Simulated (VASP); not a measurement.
Here is a VASP 6.6.1 calculation.

The input INCAR:

```
  ALGO = Normal
  EDIFF = 1E-6
  ENCUT = 600
  GGA = PE
  GGA_COMPAT = False
  ISIF = 2
  ISMEAR = 0
  LASPH = True
  LCHARG = False
  LREAL = False
  LWAVE = False
  NBANDS = 28
  NELM = 120
  PREC = Accurate
  SIGMA = 0.1
```

KPOINTS

```
k-points
0
Gamma
  6 6 4
```

POSCAR

```
Ti3C
1.0
    3.0452596051      0.0000000000      0.0000000000
   -1.5226298026      2.6372721792      0.0000000000
    0.0000000000      0.0000000000      7.1760600005
Ti C
3 1
Direct
    0.3333333333      0.6666666667      0.1627453902
    0.6666666667      0.3333333333      0.8372546098
    0.0000000000      0.0000000000      0.5000000000
    0.0000000000      0.0000000000      0.0000000000
```

Potentials or basis: VASP PAW PBE potentials, release 64 (Ti_sv, C).

Launch:

```bash
$ cat potpaw_PBE.64/Ti_sv/POTCAR potpaw_PBE.64/C/POTCAR > POTCAR
$ mpirun -np 1 vasp_std > vasp.out
```

Problem. Predict the band gap on the k mesh.

Solution. Zero (bands 20 and 21 overlap by 1.04 eV).

Problem. Predict the largest force.

Solution. 0.004 eV/Å.

Problem. Predict the pressure.

Solution. -0.3 GPa.

Forces on the atoms (eV/Å):
```
Ti   0.000  0.000  0.004
Ti   0.000  0.000 -0.004
Ti   0.000  0.000  0.000
C    0.000  0.000  0.000
```

Caveat: the k points lie up to 0.40 Å⁻¹ apart, too coarse for converged energies and pressures of a metal.

Timing: the PBE single point behind this (4 atoms in its input) took 43 s on one MPI rank of Intel Xeon 8481C. The host was shared with other jobs.
